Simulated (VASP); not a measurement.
**MoS2: single point with r2SCAN**

The system is MoS2, a slab with vacuum.

```
CELL_PARAMETERS angstrom
3.18388 -0.02388 0.00000
-1.61262 2.76926 0.00000
0.00000 0.00000 30.57252
ATOMIC_POSITIONS crystal
Mo 0.33424 0.66670 0.29438
S 0.66622 0.33332 0.34516
S 0.66622 0.33332 0.24361
```

This cell differs from its parent crystal: shear xy strain -1.5%.

```
Program                : VASP 6.6.1
Task                   : single point
Functional             : r2SCAN
Potentials or basis    : VASP PAW PBE potentials, release 64 (Mo_sv, S)
Cutoff                 : 520 eV
k mesh                 : 12 × 12 × 1
Occupations            : gaussian, width 0.01 eV
Spin                   : no spin polarisation
Dipole correction      : yes
Further INCAR settings : ALGO = Normal; EDIFF = 1e-07; NBANDS = 20
```

The band gap on the k mesh is 1.69 eV (least direct gap 1.77 eV) and the ionisation potential of the upper face is 6.09 eV.

Forces in eV/Å, atoms in the order of the input:
```
Mo   0.000  0.000  0.000
S    0.000  0.000  0.003
S    0.000  0.000 -0.003
```

Levels at points of the mesh, in eV from the valence-band top:
```
           k point  band 9  band 10  band 11  band 12  band 13  band 14  band 15  band 16  band 17  band 18
(0.00, 0.00, 0.00)   -2.78    -1.92    -1.76    -1.66     0.00     2.84     2.93     3.08     3.22     5.98
(0.50, 0.00, 0.00)   -4.31    -3.53    -2.01    -1.25    -0.65     2.33     2.87     4.13     4.50     6.62
(0.00, 0.50, 0.00)   -4.32    -3.43    -2.03    -1.17    -0.70     2.31     2.87     4.16     4.53     6.58
(0.50, 0.50, 0.00)   -4.33    -3.34    -2.07    -1.09    -0.75     2.32     2.84     4.18     4.56     6.54
```

Wall time 20 min on 1 thread of Intel(R) Xeon(R) 6975P-C (Granite Rapids), on a shared host, peak memory 0.63 GiB.

Caveat: the cell differs from its parent crystal (shear xy strain -1.5%); the PAW data sets were made with another functional, which shifts forces and pressure a little.
